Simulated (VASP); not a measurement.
# Eu (Fd-3m) in VASP: single point with PBE

Aim: the single point of Eu with PBE.

Program: VASP 6.6.1. These are calculated values, not measurements. Logs are shortened: lines on timing, memory, paths and dates and some standing lists are left out, and cuts for length are marked.

## Step 1: The cell of the first run

It takes space group Fd-3m (No. 227, cubic). Conventional cell: a = 8.294 Å, b = 8.294 Å, c = 8.294 Å, α = 90.00°, β = 90.00°, γ = 90.00°. Eu (site symmetry -43m) has 4 Eu at 3.59 Å within 4.7 Å.

This isn't the form of Eu at room conditions, which is bcc.

## Step 2: Single point, PBE, collinear spin, ferromagnetic start

Contents of INCAR:

```
SYSTEM = Eu
PREC = Accurate
ENCUT = 520
EDIFF = 1E-7
ISMEAR = -1
SIGMA = 0.05
LREAL = .FALSE.
LASPH = .TRUE.
NELM = 150
ALGO = Normal
ISIF = 2
LWAVE = .FALSE.
LCHARG = .FALSE.
ISPIN = 2
MAGMOM = 7 7
LORBIT = 11
LMAXMIX = 6
GGA = PE
NBANDS = 28
```

Contents of KPOINTS:

```
Automatic mesh
0
G
  10 10 10
  0 0 0
```

Contents of POSCAR:

```
Eu
1.0
    0.0000000000      4.1468957738      4.1468957738
    4.1468957738      0.0000000000      4.1468957738
    4.1468957738      4.1468957738      0.0000000000
Eu
2
Direct
    0.0000000000      0.0000000000      0.0000000000
    0.2500000000      0.2500000000      0.2500000000
```

Potentials or basis: VASP PAW PBE potentials, release 64 (Eu).

Started as:

```console
$ cat potpaw_PBE.64/Eu/POTCAR > POTCAR
$ mpirun -np 1 vasp_std > vasp.out
```

OUTCAR:

```text
SYSTEM = Eu
   PREC = Accurate
   ENCUT = 520
   EDIFF = 1E-7
   ISMEAR = -1
   LREAL = .FALSE.
   LASPH = .TRUE.
   NELM = 150
   ISIF = 2
   ISPIN = 2
   LORBIT = 11
   GGA = PE

 ion  position               nearest neighbor table
   1  0.000  0.000  0.000-
   2  0.250  0.250  0.250-

  LATTYP: Found a face centered cubic cell.
 ALAT       =     8.2937915476

  Lattice vectors:

 A1 = (   0.0000000000,   4.1468957738,   4.1468957738)
 A2 = (   4.1468957738,   0.0000000000,   4.1468957738)
 A3 = (   4.1468957738,   4.1468957738,   0.0000000000)

Analysis of symmetry for initial positions (statically):
=====================================================================
 Subroutine PRICEL returns:
 Original cell was already a primitive cell.

 Routine SETGRP: Setting up the symmetry group for a
 face centered cubic supercell.

 Subroutine GETGRP returns: Found 48 space group operations
 (whereof 24 operations were pure point group operations)
 out of a pool of 48 trial point group operations.

The static configuration has the point symmetry T_d .
 The point group associated with its full space group is O_h .

Analysis of symmetry for dynamics (positions and initial velocities):
=====================================================================
 Subroutine PRICEL returns:
 Original cell was already a primitive cell.

 Routine SETGRP: Setting up the symmetry group for a
 face centered cubic supercell.

 Subroutine GETGRP returns: Found 48 space group operations
 (whereof 24 operations were pure point group operations)
 out of a pool of 48 trial point group operations.

The dynamic configuration has the point symmetry T_d .
 The point group associated with its full space group is O_h .

Analysis of structural, dynamic, and magnetic symmetry:
=====================================================================
 Subroutine PRICEL returns:
 Original cell was already a primitive cell.

 Routine SETGRP: Setting up the symmetry group for a
 face centered cubic supercell.

 Subroutine GETGRP returns: Found 48 space group operations
 (whereof 24 operations were pure point group operations)
 out of a pool of 48 trial point group operations.

The overall configuration has the point symmetry T_d .
 The point group associated with its full space group is O_h .

 Subroutine INISYM returns: Found 48 space group operations
 (whereof 24 operations are pure point group operations),
 and found     1 'primitive' translations

----------------------------------------------------------------------------------------

                                     Primitive cell

  volume of cell :     142.6262

  direct lattice vectors                    reciprocal lattice vectors
     0.000000000  4.146895774  4.146895774    -0.120572116  0.120572116  0.120572116
     4.146895774  0.000000000  4.146895774     0.120572116 -0.120572116  0.120572116
     4.146895774  4.146895774  0.000000000     0.120572116  0.120572116 -0.120572116

  length of vectors
     5.864596245  5.864596245  5.864596245     0.208837032  0.208837032  0.208837032

  position of ions in fractional coordinates (direct lattice)
     0.000000000  0.000000000  0.000000000
     0.250000000  0.250000000  0.250000000

  ion indices of the primitive-cell ions
   primitive index   ion index
                 1           1
                 2           2

----------------------------------------------------------------------------------------

 KPOINTS: Automatic mesh

Automatic generation of k-mesh.
 Grid dimensions read from file:
 generate k-points for:   10   10   10

 Generating k-lattice:

  Cartesian coordinates                     Fractional coordinates (reciprocal lattice)
    -0.012057212  0.012057212  0.012057212     0.100000000  0.000000000  0.000000000
     0.012057212 -0.012057212  0.012057212     0.000000000  0.100000000  0.000000000
     0.012057212  0.012057212 -0.012057212     0.000000000  0.000000000  0.100000000

  Length of vectors
     0.020883703  0.020883703  0.020883703

  Shift w.r.t. Gamma in fractional coordinates (k-lattice)
     0.000000000  0.000000000  0.000000000

 Subroutine IBZKPT returns following result:
 ===========================================

 Found     47 irreducible k-points:

 Following reciprocal coordinates:
            Coordinates               Weight
  0.000000  0.000000  0.000000      1.000000
  0.100000  0.000000  0.000000      8.000000
  0.200000  0.000000  0.000000      8.000000
  0.300000  0.000000  0.000000      8.000000
  0.400000  0.000000  0.000000      8.000000
  0.500000  0.000000  0.000000      4.000000
[... 16 lines left out ...]
  0.300000  0.300000  0.000000      6.000000
  0.400000  0.300000  0.000000     24.000000
 [... further k-points ...]
   k-points           NKPTS =     47   k-points in BZ     NKDIM =     47   number of bands    NBANDS=     28
   number of dos      NEDOS =    301   number of ions     NIONS =      2
   total plane-waves  NPLWV = 110592
   dimension x,y,z NGX =    48 NGY =   48 NGZ =   48
   dimension x,y,z NGXF=    96 NGYF=   96 NGZF=   96
   ions per type =               2
   NGX,Y,Z   is equivalent  to a cutoff of  13.61, 13.61, 13.61 a.u.
   NGXF,Y,Z  is equivalent  to a cutoff of  27.21, 27.21, 27.21 a.u.
 SYSTEM =  Eu
   PREC   = accura    normal or accurate (medium, high low for compatibility)
   ISTART =      0    job   : 0-new  1-cont  2-samecut
   ICHARG =      2    charge: 1-file 2-atom 10-const
   ISPIN  =      2    spin polarized calculation?
   LNONCOLLINEAR =      F non collinear calculations
   LSORBIT =      F    spin-orbit coupling
   LASPH  =      T    aspherical Exc in radial PAW
   ENCUT  =  520.0 eV  38.22 Ry    6.18 a.u.  10.90 10.90 10.90*2*pi/ulx,y,z
   NELM   =    150;   NELMIN=  2; NELMDL= -5     # of ELM steps
   EDIFF  = 0.1E-06   stopping-criterion for ELM
   LREAL  =      F    real-space projection
   EDIFFG = 0.1E-05   stopping-criterion for IOM
   NSW    =      0    number of steps for IOM
   IBRION =     -1    ionic relax: 0-MD 1-quasi-New 2-CG
   NFREE  =      0    steps in history (QN), initial steepest desc. (CG)
   ISIF   =      2    stress and relaxation
   ISYM   =      2    0-nonsym 1-usesym 2-fastsym
   POTIM  = 0.5000    time-step for ionic-motion
   TEBEG  =    0.0;   TEEND  =   0.0 temperature during run
   PSTRESS=    0.0 pullay stress
   NELECT =      34.0000    total number of electrons
   NUPDOWN=      -1.0000    fix difference up-down
   EMIN   =  10.00;   EMAX   =-10.00  energy-range for DOS
   EFERMI =   0.00;   METHOD = LEGACY
   ISMEAR =    -1;   SIGMA  =   0.05  broadening in eV -4-tet -1-fermi 0-gaus
   EFERMI_NEDOS =   21; number of points for ismear=-14 and -15
   IALGO  =     38    algorithm
   IMIX   =      4    mixing-type and parameters
     AMIX     =   0.40;   BMIX     =  1.00
     AMIX_MAG =   1.60;   BMIX_MAG =  1.00
  volume/ion in A,a.u.               =      71.31       481.24
  Fermi-wavevector in a.u.,A,eV,Ry     =   1.015083  1.918228 14.019342  1.030393
  Thomas-Fermi vector in A             =   2.148348
   LORBIT       =     11    0 simple, 1 ext, 2 COOP (PROOUT), +10 PAW based schemes
   GGA     = PE    functional components
   LHFCALC =     F    Hartree Fock is set to
   AEXX    =    0.0000 exact exchange contribution
   IVDW    =     0    specifies the selected vdW correction
   LEPSILON=     F    determine dielectric tensor
   LRPA    =     F    only Hartree local field effects (RPA)
 spin polarized calculation
  energy-cutoff  :      520.00
  volume of cell :      142.63
 maximum number of plane-waves:      3862
 NGX is ok and might be reduce to    48

 number of electron      33.9999997 magnetization      16.0720276

 Free energy of the ion-electron system (eV)
  ---------------------------------------------------
  ext. energy  EPLUGINS =         0.00000000
  ---------------------------------------------------
  free energy    TOTEN  =       -20.62306402 eV

  energy without entropy =      -20.59573379  energy(sigma->0) =      -20.60939891

 E-fermi :   0.2117     XC(G=0):  -6.7156

 val. band max:        0.2053009115   @ k =  -0.2000   0.1000   0.0000
 cond. band min:       0.2233996971   @ k =   0.5000   0.3000   0.1000
 fundamental gap:      0.0180987857
 Fermi energy:         0.2116521139

 spin component 1

 k-point     1 :       0.0000    0.0000    0.0000
  band No.  band energies     occupation
      1     -41.9037      1.00000
      2     -41.8399      1.00000
      3     -20.8552      1.00000
      4     -20.8552      1.00000
      5     -20.8552      1.00000
      6     -20.5912      1.00000
[... 20 lines left out ...]
     27       0.5547      0.00105
     28       0.5547      0.00105

 k-point     2 :       0.1000    0.0000    0.0000
  band No.  band energies     occupation
      1     -41.9025      1.00000
      2     -41.8411      1.00000
      3     -20.8579      1.00000
      4     -20.8579      1.00000
      5     -20.8543      1.00000
      6     -20.5925      1.00000
[... 20 lines left out ...]
     27       0.6755      0.00009
     28       0.6755      0.00009

 k-point     3 :       0.2000    0.0000    0.0000
  band No.  band energies     occupation
      1     -41.8993      1.00000
      2     -41.8444      1.00000
      3     -20.8650      1.00000
      4     -20.8650      1.00000
      5     -20.8521      1.00000
      6     -20.5960      1.00000
[... 20 lines left out ...]
     27       0.8284      0.00000
     28       0.8545      0.00000

 k-point     4 :       0.3000    0.0000    0.0000
  band No.  band energies     occupation
      1     -41.8946      1.00000
      2     -41.8491      1.00000
      3     -20.8733      1.00000
      4     -20.8733      1.00000
      5     -20.8494      1.00000
      6     -20.6003      1.00000
[... 578 lines left out ...]
     27       0.5876      0.00054
     28       0.8510      0.00000

 k-point    23 :       0.3000    0.3000    0.0000
  band No.  band energies     occupation
      1     -41.8906      1.00000
      2     -41.8531      1.00000
      3     -20.8924      1.00000
      4     -20.8924      1.00000
      5     -20.8029      1.00000
      6     -20.6483      1.00000
[... 20 lines left out ...]
     27       0.8125      0.00001
     28       0.8148      0.00001

 k-point    24 :       0.4000    0.3000    0.0000
  band No.  band energies     occupation
      1     -41.8860      1.00000
      2     -41.8577      1.00000
      3     -20.9004      1.00000
      4     -20.8984      1.00000
      5     -20.7868      1.00000
      6     -20.6651      1.00000
[... 20 lines left out ...]
     27       0.8490      0.00000
     28       0.9127      0.00000

 [... further k-points ...]

 spin component 2

 k-point     1 :       0.0000    0.0000    0.0000
  band No.  band energies     occupation
      1     -38.6500      1.00000
      2     -38.5719      1.00000
      3     -18.4280      1.00000
      4     -18.4280      1.00000
      5     -18.4280      1.00000
      6     -18.1220      1.00000
[... 20 lines left out ...]
     27       4.5651      0.00000
     28       4.5661      0.00000

 k-point     2 :       0.1000    0.0000    0.0000
  band No.  band energies     occupation
      1     -38.6486      1.00000
      2     -38.5733      1.00000
      3     -18.4314      1.00000
      4     -18.4314      1.00000
      5     -18.4273      1.00000
      6     -18.1232      1.00000
[... 20 lines left out ...]
     27       4.5582      0.00000
     28       4.5655      0.00000

 k-point     3 :       0.2000    0.0000    0.0000
  band No.  band energies     occupation
      1     -38.6446      1.00000
      2     -38.5773      1.00000
      3     -18.4401      1.00000
      4     -18.4401      1.00000
      5     -18.4259      1.00000
      6     -18.1264      1.00000
[... 20 lines left out ...]
     27       4.5174      0.00000
     28       4.5636      0.00000

 k-point     4 :       0.3000    0.0000    0.0000
  band No.  band energies     occupation
      1     -38.6389      1.00000
      2     -38.5831      1.00000
      3     -18.4503      1.00000
      4     -18.4503      1.00000
      5     -18.4243      1.00000
      6     -18.1302      1.00000
[... 578 lines left out ...]
     27       4.5005      0.00000
     28       4.5399      0.00000

 k-point    23 :       0.3000    0.3000    0.0000
  band No.  band energies     occupation
      1     -38.6340      1.00000
      2     -38.5880      1.00000
      3     -18.4739      1.00000
      4     -18.4739      1.00000
      5     -18.3679      1.00000
      6     -18.1889      1.00000
[... 20 lines left out ...]
     27       4.5232      0.00000
     28       4.5421      0.00000

 k-point    24 :       0.4000    0.3000    0.0000
  band No.  band energies     occupation
      1     -38.6284      1.00000
      2     -38.5937      1.00000
      3     -18.4839      1.00000
      4     -18.4813      1.00000
      5     -18.3496      1.00000
      6     -18.2083      1.00000
[... 20 lines left out ...]
     27       4.4775      0.00000
     28       4.5459      0.00000

 [... further k-points ...]
[... 5 lines left out ...]
  --------------------------------------------------------------------------------------
  -------------------------------------------------------------------------------------
  Total       -0.1321993     -0.1321993     -0.1321993      0.0000000      0.0000000     -0.0000000
  in kB       -1.4850482     -1.4850482     -1.4850482      0.0000000      0.0000000     -0.0000000
  external PRESSURE =      -1.4850482 kB  Pullay stress =       0.0000000 kB

 VOLUME and BASIS-vectors are now :
 -----------------------------------------------------------------------------
  energy-cutoff  :      520.00
  volume of cell :      142.63
      direct lattice vectors                 reciprocal lattice vectors
     0.000000000  4.146895774  4.146895774    -0.120572116  0.120572116  0.120572116
     4.146895774  0.000000000  4.146895774     0.120572116 -0.120572116  0.120572116
     4.146895774  4.146895774  0.000000000     0.120572116  0.120572116 -0.120572116

 POSITION                                       TOTAL-FORCE (eV/Angst)
 -----------------------------------------------------------------------------------
      0.00000      0.00000      0.00000         0.000000     -0.000000      0.000000
      2.07345      2.07345      2.07345        -0.000000      0.000000     -0.000000
 -----------------------------------------------------------------------------------
    total drift:                               -0.000000      0.000000     -0.000000

  FREE ENERGIE OF THE ION-ELECTRON SYSTEM (eV)
  ---------------------------------------------------
  free  energy   TOTEN  =       -20.6230640249 eV

  energy  without entropy=      -20.5957337896  energy(sigma->0) =      -20.60939891

 total charge

# of ion       s       p       d       f       tot
--------------------------------------------------
    1        2.098   5.703   0.264   6.727  14.792
    2        2.098   5.703   0.264   6.727  14.792
--------------------------------------------------
tot          4.195  11.406   0.529  13.453  29.583

 magnetization (x)

# of ion       s       p       d       f       tot
--------------------------------------------------
    1        0.020  -0.094   0.246   6.726   6.898
    2        0.020  -0.094   0.246   6.726   6.898
--------------------------------------------------
tot          0.040  -0.188   0.492  13.451  13.795
```

Run time: 7.8 min. Hardware: 1 thread of Intel Xeon 6975P-C (Granite Rapids), shared host; peak memory 0.58 GiB.

Results:

- Free energy: -20.6231 eV
- Pressure: -0.1 GPa
- Net moment: 16.07 μB per cell
- Site moments: Eu +6.90 μB
- Valence electrons inside the program's atomic spheres: Eu 14.79

Levels at points of the mesh, in eV from the Fermi level:
Spin up:
| k point | band 21 | band 22 | band 23 | band 24 | band 25 | band 26 | band 27 | band 28 |
| --- | --- | --- | --- | --- | --- | --- | --- | --- |
| (0.00, 0.00, 0.00) | -0.57 | -0.57 | -0.57 | 0.18 | 0.18 | 0.34 | 0.34 | 0.34 |
| (0.50, 0.00, 0.00) | -0.61 | -0.61 | -0.58 | -0.57 | 0.13 | 0.13 | 0.33 | 0.54 |
| (0.50, 0.50, 0.00) | -0.61 | -0.61 | -0.60 | -0.60 | -0.43 | -0.43 | 0.69 | 0.69 |
Spin down:
```csv
k point,band 6,band 7,band 8,band 9,band 10,band 11,band 12,band 13
"(0.00, 0.00, 0.00)",-18.33,-18.33,-18.33,-2.34,1.38,1.38,1.64,1.64
"(0.50, 0.00, 0.00)",-18.35,-18.30,-18.30,-0.96,0.26,1.25,1.25,1.44
"(0.50, 0.50, 0.00)",-18.49,-18.27,-18.27,0.13,0.13,0.56,0.56,1.91
```

Caveat: spin-orbit coupling is left out, which moves the levels of the heavy elements; semilocal functionals describe open f shells poorly, which spoils levels, moments and volumes.
